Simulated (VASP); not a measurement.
# PbS (I4/mmm) in VASP: single point with HSE06

Aim: the single point of PbS with HSE06.

All numbers are computed with VASP 6.6.1; they aren't measurements. Logs are shortened: lines on timing, memory, paths and dates and some standing lists are left out, and cuts for length are marked.

## 1. The cell of the first run

It takes space group I4/mmm (No. 139, tetragonal). Conventional cell: a = 4.409 Å, b = 4.409 Å, c = 5.974 Å, α = 90.00°, β = 90.00°, γ = 90.00°. Within 3.9 Å of Pb (site symmetry 4/mmm) lie 6 S at 2.99 to 3.12 Å. S (site symmetry 4/mmm) has 6 Pb at 2.99 to 3.12 Å within 3.9 Å.

## 2. Single point, HSE06 (biaxial xy strain +4.4%)

File POSCAR:

```
PbS
1.0
    0.0000000000      3.1177747861      2.9872327164
    3.1177747861      0.0000000000      2.9872327164
    3.1177747861      3.1177747861      0.0000000000
Pb S
1 1
Direct
    0.0000000000      0.0000000000      0.0000000000
    0.5000000000      0.5000000000      0.5000000000
```

File INCAR.step1:

```
PREC = Accurate
ENCUT = 520
EDIFF = 1E-5
ISMEAR = 0
SIGMA = 0.01
LREAL = False
LASPH = True
NELM = 60
ALGO = Normal
ISIF = 2
LWAVE = True
NBANDS = 17
GGA = PE
KPAR = 2
```

File INCAR.step2:

```
PREC = Accurate
ENCUT = 520
EDIFF = 1E-6
ISMEAR = 0
SIGMA = 0.01
LREAL = False
LASPH = True
NELM = 60
ALGO = Normal
ISIF = 2
LWAVE = False
LCHARG = True
GGA = PE
LHFCALC = True
HFSCREEN = 0.2079
PRECFOCK = Normal
LVHAR = True
NBANDS = 17
ISTART = 1
KPAR = 2
```

File KPOINTS:

```
Automatic mesh
0
Gamma
  6 6 6
```

Potentials or basis: VASP PAW PBE potentials, release 64 (Pb_d, S).

Launch:

```sh
$ cat potpaw_PBE.64/Pb_d/POTCAR potpaw_PBE.64/S/POTCAR > POTCAR
$ cp INCAR.step1 INCAR
$ mpirun -np 2 vasp_std > vasp.out
$ cp INCAR.step2 INCAR
$ mpirun -np 2 vasp_std > vasp.out
```

OUTCAR:

```text
PREC = Accurate
   ENCUT = 520
   EDIFF = 1E-6
   ISMEAR = 0
   LREAL = False
   LASPH = True
   NELM = 60
   ISIF = 2
   GGA = PE
   LHFCALC = True
   HFSCREEN = 0.2079
   PRECFOCK = Normal
   ISTART = 1

 ion  position               nearest neighbor table
   1  0.000  0.000  0.000-   2 2.99   2 2.99   2 3.12   2 3.12   2 3.12   2 3.12
   2  0.500  0.500  0.500-   1 2.99   1 2.99   1 3.12   1 3.12   1 3.12   1 3.12

  LATTYP: Found a body centered tetragonal cell.
 ALAT       =     4.4091993869
 C/A-ratio  =     1.3550000598

  Lattice vectors:

 A1 = (   0.0000000000,  -3.1177747861,  -2.9872327164)
 A2 = (   0.0000000000,   3.1177747861,  -2.9872327164)
 A3 = (   3.1177747861,   0.0000000000,   2.9872327164)

Analysis of symmetry for initial positions (statically):
=====================================================================
 Subroutine PRICEL returns:
 Original cell was already a primitive cell.

 Routine SETGRP: Setting up the symmetry group for a
 body centered tetragonal supercell.

 Subroutine GETGRP returns: Found 16 space group operations
 (whereof 16 operations were pure point group operations)
 out of a pool of 16 trial point group operations.

The static configuration has the point symmetry D_4h.

Analysis of symmetry for dynamics (positions and initial velocities):
=====================================================================
 Subroutine PRICEL returns:
 Original cell was already a primitive cell.

 Routine SETGRP: Setting up the symmetry group for a
 body centered tetragonal supercell.

 Subroutine GETGRP returns: Found 16 space group operations
 (whereof 16 operations were pure point group operations)
 out of a pool of 16 trial point group operations.

The dynamic configuration has the point symmetry D_4h.

 Subroutine INISYM returns: Found 16 space group operations
 (whereof 16 operations are pure point group operations),
 and found     1 'primitive' translations

----------------------------------------------------------------------------------------

                                     Primitive cell

  volume of cell :      58.0749

  direct lattice vectors                    reciprocal lattice vectors
     0.000000000  3.117774786  2.987232716    -0.160370788  0.160370788  0.167378992
     3.117774786  0.000000000  2.987232716     0.160370788 -0.160370788  0.167378992
     3.117774786  3.117774786  0.000000000     0.160370788  0.160370788 -0.167378992

  length of vectors
     4.317878984  4.317878984  4.409199387     0.281874629  0.281874629  0.281874629

  position of ions in fractional coordinates (direct lattice)
     0.000000000  0.000000000  0.000000000
     0.500000000  0.500000000  0.500000000

  ion indices of the primitive-cell ions
   primitive index   ion index
                 1           1
                 2           2

----------------------------------------------------------------------------------------

 KPOINTS: Automatic mesh

Automatic generation of k-mesh.
 Grid dimensions read from file:
 generate k-points for:    6    6    6

 Generating k-lattice:

  Cartesian coordinates                     Fractional coordinates (reciprocal lattice)
    -0.026728465  0.026728465  0.027896499     0.166666667  0.000000000  0.000000000
     0.026728465 -0.026728465  0.027896499     0.000000000  0.166666667  0.000000000
     0.026728465  0.026728465 -0.027896499    -0.000000000 -0.000000000  0.166666667

  Length of vectors
     0.046979105  0.046979105  0.046979105

  Shift w.r.t. Gamma in fractional coordinates (k-lattice)
     0.000000000  0.000000000  0.000000000

 Subroutine IBZKPT returns following result:
 ===========================================

 Found     30 irreducible k-points:

 Following reciprocal coordinates:
            Coordinates               Weight
  0.000000  0.000000  0.000000      1.000000
  0.166667 -0.000000  0.000000      8.000000
  0.333333 -0.000000  0.000000      8.000000
  0.500000 -0.000000  0.000000      4.000000
  0.166667  0.166667  0.000000      2.000000
  0.333333  0.166667  0.000000      8.000000
[... 16 lines left out ...]
  0.333333  0.000000  0.333333      4.000000
  0.500000  0.000000  0.333333     16.000000
 [... further k-points ...]
   k-points           NKPTS =     30   k-points in BZ     NKDIM =    216   number of bands    NBANDS=     17
   number of dos      NEDOS =    301   number of ions     NIONS =      2
   total plane-waves  NPLWV =  36864
   dimension x,y,z NGX =    32 NGY =   32 NGZ =   36
   dimension x,y,z NGXF=    64 NGYF=   64 NGZF=   72
   ions per type =               1   1
   NGX,Y,Z   is equivalent  to a cutoff of  12.32, 12.32, 13.57 a.u.
   NGXF,Y,Z  is equivalent  to a cutoff of  24.64, 24.64, 27.15 a.u.
 SYSTEM =  unknown system
   PREC   = accura    normal or accurate (medium, high low for compatibility)
   ISTART =      1    job   : 0-new  1-cont  2-samecut
   ICHARG =      0    charge: 1-file 2-atom 10-const
   ISPIN  =      1    spin polarized calculation?
   LNONCOLLINEAR =      F non collinear calculations
   LSORBIT =      F    spin-orbit coupling
   LASPH  =      T    aspherical Exc in radial PAW
   ENCUT  =  520.0 eV  38.22 Ry    6.18 a.u.   8.03  8.03  8.20*2*pi/ulx,y,z
   NELM   =     60;   NELMIN=  2; NELMDL=  0     # of ELM steps
   EDIFF  = 0.1E-05   stopping-criterion for ELM
   LREAL  =      F    real-space projection
   EDIFFG = 0.1E-04   stopping-criterion for IOM
   NSW    =      0    number of steps for IOM
   IBRION =     -1    ionic relax: 0-MD 1-quasi-New 2-CG
   NFREE  =      0    steps in history (QN), initial steepest desc. (CG)
   ISIF   =      2    stress and relaxation
   ISYM   =      3    0-nonsym 1-usesym 2-fastsym
   POTIM  = 0.5000    time-step for ionic-motion
   TEBEG  =    0.0;   TEEND  =   0.0 temperature during run
   PSTRESS=    0.0 pullay stress
   NELECT =      20.0000    total number of electrons
   NUPDOWN=      -1.0000    fix difference up-down
   EMIN   =  10.00;   EMAX   =-10.00  energy-range for DOS
   EFERMI =   0.00;   METHOD = LEGACY
   ISMEAR =     0;   SIGMA  =   0.01  broadening in eV -4-tet -1-fermi 0-gaus
   EFERMI_NEDOS =   21; number of points for ismear=-14 and -15
   IALGO  =     38    algorithm
   IMIX   =      1    mixing-type and parameters
     AMIX     =   0.40;   BMIX     =  1.00
     AMIX_MAG =   1.60;   BMIX_MAG =  1.00
  volume/ion in A,a.u.               =      29.04       195.95
  Fermi-wavevector in a.u.,A,eV,Ry     =   1.147507  2.168474 17.915773  1.316772
  Thomas-Fermi vector in A             =   2.284186
   LORBIT       =      0    0 simple, 1 ext, 2 COOP (PROOUT), +10 PAW based schemes
   GGA     = PE    functional components
   LHFCALC =     T    Hartree Fock is set to
   PRECFOCK=normal    Normal, Fast or Accurate (Low or Medium for compatibility)
   ENCUT4O =  -1.0   cutoff for four orbital integrals eV
   NKREDX  =     1    reduce k-point grid by
   NKREDY  =     1    reduce k-point grid by
   NKREDZ  =     1    reduce k-point grid by
   AEXX    =    0.2500 exact exchange contribution
   HFSCREEN=    0.2079 screening length (either q_TF or 0.3 A-1)
   HFSCREENC=   0.2079 screening length for correlation (either q_TF or 0.3 A-1)
   ENCUTFOCK=  -1.0 apply spherical cutoff to Coloumb kernel
   IVDW    =     0    specifies the selected vdW correction
   LEPSILON=     F    determine dielectric tensor
   LRPA    =     F    only Hartree local field effects (RPA)
 non-spin polarized calculation
 Gauss-broadening in eV      SIGMA  =   0.01
  energy-cutoff  :      520.00
  volume of cell :       58.07
 maximum number of plane-waves:      1588
  NGX = 28; NGY = 28; NGZ = 28

 number of electron      19.9999998 magnetization

 Free energy of the ion-electron system (eV)
  ---------------------------------------------------
  ext. energy  EPLUGINS =         0.00000000
  ---------------------------------------------------
  free energy    TOTEN  =       -10.32032708 eV

  energy without entropy =      -10.32032708  energy(sigma->0) =      -10.32032708

 E-fermi :   4.2040     XC(G=0):  -7.6527

 val. band max:        4.1064867119   @ k =   0.5000  -0.0000   0.0000
 cond. band min:       5.2519908081   @ k =   0.5000  -0.0000   0.0000
 fundamental gap:      1.1455040962
 Fermi energy:         4.2039619936

 k-point     1 :       0.0000    0.0000    0.0000
  band No.  band energies     occupation
      1     -14.2827      2.00000
      2     -14.2779      2.00000
      3     -14.2640      2.00000
      4     -14.2640      2.00000
      5     -14.2480      2.00000
      6      -9.9901      2.00000
[... 9 lines left out ...]
     16      12.0465      0.00000
     17      13.2605      0.00000

 k-point     2 :       0.1667   -0.0000    0.0000
  band No.  band energies     occupation
      1     -14.2813      2.00000
      2     -14.2806      2.00000
      3     -14.2616      2.00000
      4     -14.2573      2.00000
      5     -14.2509      2.00000
      6      -9.7814      2.00000
[... 9 lines left out ...]
     16      12.5111      0.00000
     17      14.9247      0.00000

 k-point     3 :       0.3333   -0.0000    0.0000
  band No.  band energies     occupation
      1     -14.2904      2.00000
      2     -14.2803      2.00000
      3     -14.2650      2.00000
      4     -14.2453      2.00000
      5     -14.2413      2.00000
      6      -9.2706      2.00000
[... 9 lines left out ...]
     16      13.9313      0.00000
     17      16.7645      0.00000

 k-point     4 :       0.5000   -0.0000    0.0000
  band No.  band energies     occupation
      1     -14.2952      2.00000
      2     -14.2825      2.00000
      3     -14.2670      2.00000
      4     -14.2400      2.00000
      5     -14.2331      2.00000
      6      -8.9358      2.00000
[... 9 lines left out ...]
     16      15.5575      0.00000
     17      15.5644      0.00000
[... 343 lines left out ...]
      1     -14.3369      2.00000
      2     -14.2888      2.00000
      3     -14.2672      2.00000
      4     -14.2361      2.00000
      5     -14.2209      2.00000
      6      -8.5176      2.00000
[... 9 lines left out ...]
     16      16.6766      0.00000
     17      17.5616      0.00000

 k-point    23 :       0.3333    0.0000    0.3333
  band No.  band energies     occupation
      1     -14.3339      2.00000
      2     -14.2751      2.00000
      3     -14.2596      2.00000
      4     -14.2439      2.00000
      5     -14.2312      2.00000
      6      -9.0696      2.00000
[... 9 lines left out ...]
     16      16.1870      0.00000
     17      16.4136      0.00000

 k-point    24 :       0.5000    0.0000    0.3333
  band No.  band energies     occupation
      1     -14.3431      2.00000
      2     -14.2710      2.00000
      3     -14.2574      2.00000
      4     -14.2475      2.00000
      5     -14.2260      2.00000
      6      -8.7502      2.00000
[... 9 lines left out ...]
     16      16.5634      0.00000
     17      16.8332      0.00000

 [... further k-points ...]

------------------------ aborting loop because EDIFF is reached ----------------------------------------

  FORCE on cell =-STRESS in cart. coord.  units (eV):
  Direction    XX          YY          ZZ          XY          YZ          ZX
  --------------------------------------------------------------------------------------
  -------------------------------------------------------------------------------------
  Total       -1.8897997     -1.8897997     -0.6318441      0.0000000      0.0000000      0.0000000
  in kB      -52.1360128    -52.1360128    -17.4313897      0.0000000      0.0000000      0.0000000
  external PRESSURE =     -40.5678051 kB  Pullay stress =       0.0000000 kB

 VOLUME and BASIS-vectors are now :
 -----------------------------------------------------------------------------
  energy-cutoff  :      520.00
  volume of cell :       58.07
      direct lattice vectors                 reciprocal lattice vectors
     0.000000000  3.117774786  2.987232716    -0.160370788  0.160370788  0.167378992
     3.117774786  0.000000000  2.987232716     0.160370788 -0.160370788  0.167378992
     3.117774786  3.117774786  0.000000000     0.160370788  0.160370788 -0.167378992

 POSITION                                       TOTAL-FORCE (eV/Angst)
 -----------------------------------------------------------------------------------
      0.00000      0.00000      0.00000         0.000000      0.000000      0.000000
      3.11777      3.11777      2.98723         0.000000      0.000000     -0.000000
 -----------------------------------------------------------------------------------
    total drift:                                0.000000     -0.000000      0.000001

  FREE ENERGIE OF THE ION-ELECTRON SYSTEM (eV)
  ---------------------------------------------------
  free  energy   TOTEN  =       -10.3203270842 eV

  energy  without entropy=      -10.3203270842  energy(sigma->0) =      -10.32032708
```

It took 81 min on 2 MPI ranks of Intel Xeon Platinum 8259CL at 2.50GHz (Skylake/Cascade Lake), shared host; peak memory 0.33 GiB.

Results:

```
Free energy            : -10.3203 eV
Pressure               : -4.1 GPa
Band gap on the k mesh : 1.15 eV
```

Levels at points of the mesh, in eV from the valence-band top:
```
           k point  band 6  band 7  band 8  band 9  band 10  band 11  band 12  band 13  band 14  band 15
(0.00, 0.00, 0.00)  -14.10   -6.51   -2.17   -1.80    -1.80     5.50     5.50     6.44     7.68     7.68
(0.50, 0.00, 0.00)  -13.04   -8.96   -1.62   -1.56     0.00     1.15     2.67     2.92     9.38    11.09
(0.50, 0.50, 0.00)  -12.60   -7.58   -4.90   -3.18    -3.18     4.80     6.08     6.08     6.51    12.15
(0.50, 0.00, 0.50)  -12.78   -7.41   -4.79   -3.34    -2.88     4.97     5.88     6.01     6.78    11.85
```

Caveat: the cell differs from its parent crystal (biaxial xy strain +4.4%); the cell stands under tension; the PAW data sets were made with another functional, which shifts forces and pressure a little; spin-orbit coupling is left out, which moves the levels of the heavy elements. A k mesh can miss the band edges.
